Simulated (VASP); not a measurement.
Write the native input for VASP 6.6.1 that does the following.

```yaml
Task: single point
Functional: PBEsol
Potentials_or_basis: VASP PAW PBE potentials, release 64 (V_sv, N)
Cutoff: 520 eV
k_mesh: 16 × 16 × 16
Occupations: gaussian, width 0.15 eV
Spin: no spin polarisation
Dipole_correction: no
Further_INCAR_settings: ALGO = Normal; EDIFF = 1e-06; NBANDS = 32
```

The structure of VN2 lies in POSCAR:

```
VN2
1.0
   -2.1303226053      2.1303226053      2.3938994250
    2.1303226053     -2.1303226053      2.3938994250
    2.1303226053      2.1303226053     -2.3938994250
V N
2 4
Direct
    0.2500000000      0.2500000000      0.0000000000
    0.7500000000      0.7500000000      0.0000000000
    0.1142608421      0.6142608421      0.7285216842
    0.6142608421      0.8857391579      0.5000000000
    0.8857391579      0.3857391579      0.2714783159
    0.3857391579      0.1142608421      0.5000000000
```

This cell differs from its parent crystal: strain +0.000 along x and y, -0.025 along z.

One way to write it, as run:

INCAR

```
SYSTEM = VN2
  PREC = Accurate
  ENCUT = 520
  EDIFF = 1E-6
  ISMEAR = 0
  SIGMA = 0.15
  LREAL = .FALSE.
  LASPH = .TRUE.
  NELM = 80
  ALGO = Normal
  ISIF = 2
  LWAVE = .FALSE.
  LCHARG = .FALSE.
  GGA = PS
  NBANDS = 32
```

KPOINTS

```
regular mesh
0
G
  16 16 16
  0 0 0
```

Potentials or basis: VASP PAW PBE potentials, release 64 (V_sv, N).

Command:

```bash
$ cat potpaw_PBE.64/V_sv/POTCAR potpaw_PBE.64/N/POTCAR > POTCAR
$ mpirun -np 1 vasp_std > vasp.out
```

It gave:

The pressure is 9.8 GPa and the largest force is 0.174 eV/Å. The band gap on the k mesh is zero (bands 23 and 24 overlap by 0.49 eV).

Caveat: the cell differs from its parent crystal (strain +0.000 along x and y, -0.025 along z); the cell stands under pressure; the PAW data sets were made with another functional, which shifts forces and pressure a little; the run has no spin polarisation.

It took 3.5 min on 1 thread of Intel(R) Xeon(R) 6975P-C (Granite Rapids) (shared host), peak memory 0.46 GiB.
